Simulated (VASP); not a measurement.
# CrSO in VASP: single point with r2SCAN

Aim: the single point of CrSO with r2SCAN.

Program: VASP 6.6.1. These are calculated values, not measurements. Logs are shortened: lines on timing, memory, paths and dates and some standing lists are left out, and cuts for length are marked.

## 1. The cell of the first run

The cell holds a slab with vacuum, 3 atoms: a = 2.924 Å, b = 2.924 Å, c = 29.044 Å, α = 90.00°, β = 90.00°, γ = 120.00°.

## 2. Single point, r2SCAN

The input, POSCAR:

```
CrSO
1.0
    2.9244210365      0.0000000000      0.0000000000
   -1.4622105182      2.5326229090      0.0000000000
    0.0000000000      0.0000000000     29.0441106616
Cr O S
1 1 1
Direct
    0.0000000000      0.0000000000      0.3176355810
    0.3333333333      0.6666666667      0.3480537086
    0.6666666667      0.3333333333      0.2639311871
```

The input, INCAR.step1:

```
SYSTEM = CrSO
PREC     = Accurate       ! precision mode
ENCUT    = 580            ! plane-wave cutoff, eV
ISMEAR   = -1             ! smearing method
SIGMA    = 0.02           ! smearing width, eV
LREAL    = .False.        ! projectors in reciprocal space
LASPH    = .True.         ! aspherical terms in the spheres
NELM     = 120            ! most SCF steps
LDIPOL   = .True.       
IDIPOL   = 3            
DIPOL    = 0.5 0.5 0.310
NBANDS   = 20             ! bands
GGA      = PE             ! functional
ALGO     = Normal         ! electronic algorithm
EDIFF    = 1E-5           ! SCF threshold, eV
LWAVE    = .True.         ! write WAVECAR
LCHARG   = .False.        ! write CHGCAR
GGA_COMPAT= .False.      
NELMDL   = -8
```

The input, INCAR.step2:

```
SYSTEM = CrSO
PREC     = Accurate       ! precision mode
ENCUT    = 580            ! plane-wave cutoff, eV
EDIFF    = 1E-6           ! SCF threshold, eV
ISMEAR   = -1             ! smearing method
SIGMA    = 0.02           ! smearing width, eV
LREAL    = .False.        ! projectors in reciprocal space
LASPH    = .True.         ! aspherical terms in the spheres
NELM     = 120            ! most SCF steps
ALGO     = Normal         ! electronic algorithm
ISIF     = 2              ! what is computed and relaxed
LWAVE    = .False.        ! write WAVECAR
LCHARG   = .False.        ! write CHGCAR
LDIPOL   = .True.       
IDIPOL   = 3            
DIPOL    = 0.5 0.5 0.310
METAGGA  = R2SCAN         ! meta-GGA
LMIXTAU  = .True.       
NBANDS   = 20             ! bands
ISTART   = 1            
GGA_COMPAT= .False.
```

The input, KPOINTS:

```
Automatic mesh
0
Gamma
  12 12 1
  0 0 0
```

Potentials or basis: VASP PAW PBE potentials, release 64 (Cr_sv, O, S).

Launch:

```
$ cat potpaw_PBE.64/Cr_sv/POTCAR potpaw_PBE.64/O/POTCAR potpaw_PBE.64/S/POTCAR > POTCAR
$ cp INCAR.step1 INCAR
$ mpirun -np 1 vasp_std > vasp.out
$ cp INCAR.step2 INCAR
$ mpirun -np 1 vasp_std > vasp.out
```

OUTCAR:

```text
SYSTEM = CrSO
   PREC = Accurate
   ENCUT = 580
   EDIFF = 1E-6
   ISMEAR = -1
   LREAL = .False.
   LASPH = .True.
   NELM = 120
   ISIF = 2
   METAGGA = R2SCAN
   ISTART = 1

 ion  position               nearest neighbor table
   1  0.000  0.000  0.318-   2 1.91   2 1.91   2 1.91   3 2.30   3 2.30   3 2.30
   2  0.333  0.667  0.348-   1 1.91   1 1.91   1 1.91
   3  0.667  0.333  0.264-   1 2.30   1 2.30   1 2.30

  LATTYP: Found a hexagonal cell.
 ALAT       =     2.9244210365
 C/A-ratio  =     9.9315763015

  Lattice vectors:

 A1 = (   2.9244210365,   0.0000000000,   0.0000000000)
 A2 = (  -1.4622105182,   2.5326229090,   0.0000000000)
 A3 = (   0.0000000000,   0.0000000000,  29.0441106616)

Analysis of symmetry for initial positions (statically):
=====================================================================
 Subroutine PRICEL returns:
 Original cell was already a primitive cell.

 Routine SETGRP: Setting up the symmetry group for a
 hexagonal supercell.

 Subroutine GETGRP returns: Found  6 space group operations
 (whereof  6 operations were pure point group operations)
 out of a pool of 24 trial point group operations.

The static configuration has the point symmetry C_3v.

Analysis of symmetry for dynamics (positions and initial velocities):
=====================================================================
 Subroutine PRICEL returns:
 Original cell was already a primitive cell.

 Routine SETGRP: Setting up the symmetry group for a
 hexagonal supercell.

 Subroutine GETGRP returns: Found  6 space group operations
 (whereof  6 operations were pure point group operations)
 out of a pool of 24 trial point group operations.

The dynamic configuration has the point symmetry C_3v.

 Subroutine INISYM returns: Found  6 space group operations
 (whereof  6 operations are pure point group operations),
 and found     1 'primitive' translations

----------------------------------------------------------------------------------------

                                     Primitive cell

  volume of cell :     215.1139

  direct lattice vectors                    reciprocal lattice vectors
     2.924421037  0.000000000  0.000000000     0.341948026  0.197423785  0.000000000
    -1.462210518  2.532622909  0.000000000     0.000000000  0.394847569  0.000000000
     0.000000000  0.000000000 29.044110662     0.000000000  0.000000000  0.034430388

  length of vectors
     2.924421037  2.924421037 29.044110662     0.394847569  0.394847569  0.034430388

  position of ions in fractional coordinates (direct lattice)
     0.000000000  0.000000000  0.317635581
     0.333333333  0.666666667  0.348053709
     0.666666667  0.333333333  0.263931187

  ion indices of the primitive-cell ions
   primitive index   ion index
                 1           1
                 2           2
                 3           3

----------------------------------------------------------------------------------------

 KPOINTS: Automatic mesh

Automatic generation of k-mesh.
 Grid dimensions read from file:
 generate k-points for:   12   12    1

 Generating k-lattice:

  Cartesian coordinates                     Fractional coordinates (reciprocal lattice)
     0.028495669  0.016451982  0.000000000     0.083333333  0.000000000  0.000000000
     0.000000000  0.032903964  0.000000000     0.000000000  0.083333333  0.000000000
     0.000000000  0.000000000  0.034430388     0.000000000  0.000000000  1.000000000

  Length of vectors
     0.032903964  0.032903964  0.034430388

  Shift w.r.t. Gamma in fractional coordinates (k-lattice)
     0.000000000  0.000000000  0.000000000

 Subroutine IBZKPT returns following result:
 ===========================================

 Found     19 irreducible k-points:

 Following reciprocal coordinates:
            Coordinates               Weight
  0.000000  0.000000  0.000000      1.000000
  0.083333  0.000000  0.000000      6.000000
  0.166667  0.000000  0.000000      6.000000
  0.250000  0.000000  0.000000      6.000000
  0.333333  0.000000  0.000000      6.000000
  0.416667  0.000000  0.000000      6.000000
[... 11 lines left out ...]
  0.333333  0.250000  0.000000     12.000000
  0.333333  0.333333  0.000000      2.000000
   k-points           NKPTS =     19   k-points in BZ     NKDIM =     19   number of bands    NBANDS=     20
   number of dos      NEDOS =    301   number of ions     NIONS =      3
   total plane-waves  NPLWV = 138240
   dimension x,y,z NGX =    24 NGY =   24 NGZ =  240
   dimension x,y,z NGXF=    48 NGYF=   48 NGZF=  480
   ions per type =               1   1   1
   NGX,Y,Z   is equivalent  to a cutoff of  13.64, 13.64, 13.74 a.u.
   NGXF,Y,Z  is equivalent  to a cutoff of  27.29, 27.29, 27.47 a.u.
 SYSTEM =  CrSO
   PREC   = accura    normal or accurate (medium, high low for compatibility)
   ISTART =      1    job   : 0-new  1-cont  2-samecut
   ICHARG =      0    charge: 1-file 2-atom 10-const
   ISPIN  =      1    spin polarized calculation?
   LNONCOLLINEAR =      F non collinear calculations
   LSORBIT =      F    spin-orbit coupling
   LASPH  =      T    aspherical Exc in radial PAW
   ENCUT  =  580.0 eV  42.63 Ry    6.53 a.u.   5.74  5.74 57.03*2*pi/ulx,y,z
   NELM   =    120;   NELMIN=  2; NELMDL=  0     # of ELM steps
   EDIFF  = 0.1E-05   stopping-criterion for ELM
   LREAL  =      F    real-space projection
   EDIFFG = 0.1E-04   stopping-criterion for IOM
   NSW    =      0    number of steps for IOM
   IBRION =     -1    ionic relax: 0-MD 1-quasi-New 2-CG
   NFREE  =      0    steps in history (QN), initial steepest desc. (CG)
   ISIF   =      2    stress and relaxation
   ISYM   =      2    0-nonsym 1-usesym 2-fastsym
   POTIM  = 0.5000    time-step for ionic-motion
   TEBEG  =    0.0;   TEEND  =   0.0 temperature during run
   PSTRESS=    0.0 pullay stress
   NELECT =      26.0000    total number of electrons
   NUPDOWN=      -1.0000    fix difference up-down
   EMIN   =  10.00;   EMAX   =-10.00  energy-range for DOS
   EFERMI =   0.00;   METHOD = LEGACY
   ISMEAR =    -1;   SIGMA  =   0.02  broadening in eV -4-tet -1-fermi 0-gaus
   EFERMI_NEDOS =   21; number of points for ismear=-14 and -15
   IALGO  =     38    algorithm
   IMIX   =      4    mixing-type and parameters
     AMIX     =   0.40;   BMIX     =  1.00
     AMIX_MAG =   1.60;   BMIX_MAG =  1.00
  volume/ion in A,a.u.               =      71.70       483.89
  Fermi-wavevector in a.u.,A,eV,Ry     =   0.809425  1.529591  8.914106  0.655168
  Thomas-Fermi vector in A             =   1.918413
   LORBIT       =      0    0 simple, 1 ext, 2 COOP (PROOUT), +10 PAW based schemes
   METAGGA = R2SCAN    functional components
   LHFCALC =     F    Hartree Fock is set to
   AEXX    =    0.0000 exact exchange contribution
   IVDW    =     0    specifies the selected vdW correction
   LEPSILON=     F    determine dielectric tensor
   LRPA    =     F    only Hartree local field effects (RPA)
 non-spin polarized calculation
  energy-cutoff  :      580.00
  volume of cell :      215.11
 maximum number of plane-waves:      6872
 NGX is ok and might be reduce to    24
   NGX = 11   NGY = 11   NGZ =115

 number of electron      25.9999998 magnetization

 dipolmoment           0.000000      0.000000      0.047128 electrons x Angstroem

 Free energy of the ion-electron system (eV)
  ---------------------------------------------------
  ext. energy  EPLUGINS =         0.00000000
  ---------------------------------------------------
  free energy    TOTEN  =       -32.03722080 eV

  energy without entropy =      -32.03665493  energy(sigma->0) =      -32.03693786

 E-fermi :  -3.2187     XC(G=0):  -2.3381

 val. band max:       -3.4024169344   @ k =   0.3333   0.3333   0.0000
 cond. band min:      -3.2105957306   @ k =   0.0000   0.0000   0.0000
 fundamental gap:      0.1918212037
 Fermi energy:        -3.2186760338

 k-point     1 :       0.0000    0.0000    0.0000
  band No.  band energies     occupation
      1     -78.8308      2.00000
      2     -48.9453      2.00000
      3     -48.8805      2.00000
      4     -48.8805      2.00000
      5     -24.0908      2.00000
      6     -19.2302      2.00000
[... 12 lines left out ...]
     19       2.1170      0.00000
     20       2.6484      0.00000

 k-point     2 :       0.0833    0.0000    0.0000
  band No.  band energies     occupation
      1     -78.8290      2.00000
      2     -48.9426      2.00000
      3     -48.8959      2.00000
      4     -48.8840      2.00000
      5     -24.0447      2.00000
      6     -19.1274      2.00000
[... 12 lines left out ...]
     19       2.2836      0.00000
     20       2.8318      0.00000

 k-point     3 :       0.1667    0.0000    0.0000
  band No.  band energies     occupation
      1     -78.8243      2.00000
      2     -48.9441      2.00000
      3     -48.9292      2.00000
      4     -48.8933      2.00000
      5     -23.9216      2.00000
      6     -18.8212      2.00000
[... 12 lines left out ...]
     19       2.7770      0.00000
     20       3.3431      0.00000

 k-point     4 :       0.2500    0.0000    0.0000
  band No.  band energies     occupation
      1     -78.8178      2.00000
      2     -48.9972      2.00000
      3     -48.9227      2.00000
      4     -48.9060      2.00000
      5     -23.7607      2.00000
      6     -18.3268      2.00000
[... 314 lines left out ...]
 k-point    18 :       0.3333    0.2500    0.0000
  band No.  band energies     occupation
      1     -78.8025      2.00000
      2     -49.0701      2.00000
      3     -48.9970      2.00000
      4     -48.8981      2.00000
      5     -23.4182      2.00000
      6     -16.5230      2.00000
[... 12 lines left out ...]
     19       6.4875      0.00000
     20       7.3782      0.00000

 k-point    19 :       0.3333    0.3333    0.0000
  band No.  band energies     occupation
      1     -78.8016      2.00000
      2     -49.0539      2.00000
      3     -49.0227      2.00000
      4     -48.8968      2.00000
      5     -23.4006      2.00000
      6     -16.3826      2.00000
[... 12 lines left out ...]
     19       5.6638      0.00000
     20       7.8223      0.00000

------------------------ aborting loop because EDIFF is reached ----------------------------------------

 vacuum level on the upper side and lower side of the slab       (xc-potential included)         0.569        -0.564

  FORCE on cell =-STRESS in cart. coord.  units (eV):
  Direction    XX          YY          ZZ          XY          YZ          ZX
  --------------------------------------------------------------------------------------
  -------------------------------------------------------------------------------------
  Total       -0.3213290     -0.3213290     -0.3778395     -0.0000000      0.0000000      0.0000000
  in kB       -2.3932718     -2.3932718     -2.8141643     -0.0000000      0.0000000      0.0000000
  external PRESSURE =      -2.5335693 kB  Pullay stress =       0.0000000 kB

 VOLUME and BASIS-vectors are now :
 -----------------------------------------------------------------------------
  energy-cutoff  :      580.00
  volume of cell :      215.11
      direct lattice vectors                 reciprocal lattice vectors
     2.924421037  0.000000000  0.000000000     0.341948026  0.197423785  0.000000000
    -1.462210518  2.532622909  0.000000000     0.000000000  0.394847569  0.000000000
     0.000000000  0.000000000 29.044110662     0.000000000  0.000000000  0.034430388

 POSITION                                       TOTAL-FORCE (eV/Angst)
 -----------------------------------------------------------------------------------
      0.00000      0.00000      9.22544        -0.000000      0.000000     -0.023593
     -0.00000      1.68842     10.10891         0.000000     -0.000000     -0.022975
      1.46221      0.84421      7.66565        -0.000000      0.000000      0.046569
 -----------------------------------------------------------------------------------
    total drift:                                0.000001     -0.000000     -0.000200

  FREE ENERGIE OF THE ION-ELECTRON SYSTEM (eV)
  ---------------------------------------------------
  free  energy   TOTEN  =       -32.0372207956 eV

  energy  without entropy=      -32.0366549267  energy(sigma->0) =      -32.03693786

 vacuum level on the upper side and lower side of the slab         2.931         1.779
```

Wall time 15 min (1 thread of Intel Xeon Platinum 8488C (Sapphire Rapids), shared host); peak memory 0.44 GiB.

Results:

```
Free energy            : -32.0372 eV
Largest force          : 0.047 eV/Å
Band gap on the k mesh : zero (filled and empty bands touch)
```

Forces on the atoms (eV/Å):
```
Cr   0.000  0.000 -0.024
O    0.000  0.000 -0.023
S    0.000  0.000  0.047
```

Levels at points of the mesh, in eV from the Fermi level:
```
           k point  band 10  band 11  band 12  band 13  band 14  band 15  band 16  band 17
(0.00, 0.00, 0.00)    -3.80    -0.98    -0.98     0.01     0.01     0.41     3.47     3.47
(0.50, 0.00, 0.00)    -4.72    -3.74    -2.20    -0.62     0.22     0.39     2.87     2.92
```

Caveat: the PAW data sets were made with another functional, which shifts forces and pressure a little; the run has no spin polarisation; semilocal functionals often make such compounds metallic where correlation or magnetic order opens a gap, which also shifts bond lengths. With open d or f shells a metallic result of r2SCAN can be an artefact of self-interaction; +U or a hybrid may open a gap.

The gap in the log of VASP goes by the Fermi energy; the results here count the filled bands.